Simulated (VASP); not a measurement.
Crystal: AlIn3Sb2N2.

```
Al In Sb N
1.0
     4.76671    0.00000    0.00000
     0.00000    4.76671    0.00000
     0.00000    0.00000    8.83524
Al In Sb N
1 3 2 2
Direct
  0.00000 0.00000 0.50000
  0.50000 0.50000 0.72463
  0.50000 0.50000 0.27537
  0.50000 0.50000 0.00000
  0.00000 0.00000 0.00000
  0.50000 0.50000 0.50000
  0.00000 0.50000 0.00000
  0.50000 0.00000 0.00000
```

The cell was generated, and may not be a known phase.

| Quantity | Value |
| --- | --- |
| Program | VASP 6.6.1 |
| Task | relaxation of cell and atoms |
| Functional | PBE |
| Potentials or basis | VASP PAW PBE potentials, release 64 (Al, In_d, Sb, N) |
| Cutoff | 600 eV |
| k mesh | 3 × 3 × 2 |
| Occupations | gaussian, width 0.15 eV |
| Spin | no spin polarisation |

At the start: pressure 25.9 GPa; volume 25.09 Å³/atom.

**Question.** How do energy, volume and symmetry change on relaxing?

**Answer.** Over 21 steps the energy falls by 1577.1 meV/atom and the volume is 29.34 Å³/atom (+16.9 %); space group P4/mmm (No. 123, to 0.1 Å) before and after.

The path:
```csv
step,energy change (eV),largest force (eV/Å),pressure (GPa),volume (Å³)
1,0.0000,18.9659,25.88,200.75
2,-8.4708,3.7398,-1.25,313.57
3,-8.5495,3.7656,-1.21,311.31
4,-8.6213,3.7928,-1.18,309.19
5,-9.3252,4.5069,-0.35,280.57
6,-10.7593,1.0324,-1.72,281.71
7,-10.7588,1.0586,-1.72,281.72
8,-11.0272,1.2515,-0.44,267.58
9,-11.2942,1.8225,3.22,237.18
10,-11.4249,1.8343,3.11,235.32
11,-11.8003,1.7903,2.97,229.69
12,-12.2670,1.1776,3.49,218.13
13,-12.2469,0.7175,3.94,214.92
14,-12.2702,1.0063,3.65,216.75
15,-12.4439,0.7128,1.94,223.91
16,-12.5546,0.2905,-0.91,239.90
17,-12.5581,0.3343,-0.56,237.61
18,-12.5820,0.3035,-0.41,236.92
19,-12.6049,0.2539,0.01,235.29
20,-12.6112,0.1802,0.02,235.13
21,-12.6166,0.0076,0.08,234.75
```

Final structure:
```
Al In Sb N
1.0
     4.45406    0.00000    0.00000
     0.00000    4.45406    0.00000
     0.00000    0.00000   11.83278
Al In Sb N
1 3 2 2
Direct
  0.00000 0.00000 0.50000
  0.50000 0.50000 0.74143
  0.50000 0.50000 0.25857
  0.50000 0.50000 0.00000
  0.00000 0.00000 0.00000
  0.50000 0.50000 0.50000
  0.00000 0.50000 0.00000
  0.50000 0.00000 0.00000
```

Caveat: the k points lie up to 0.47 Å⁻¹ apart in the final cell, too coarse for converged energies and pressures of a metal; the volume moved by over 15 % at a fixed basis, so the end points are rough.

The PBE cell relaxation behind this (8 atoms in its input) took 29 min of wall time on one MPI rank of Intel Xeon 8259CL. Command: `mpirun -np 1 vasp_std > vasp.out`. The host was shared, so the time is rough.
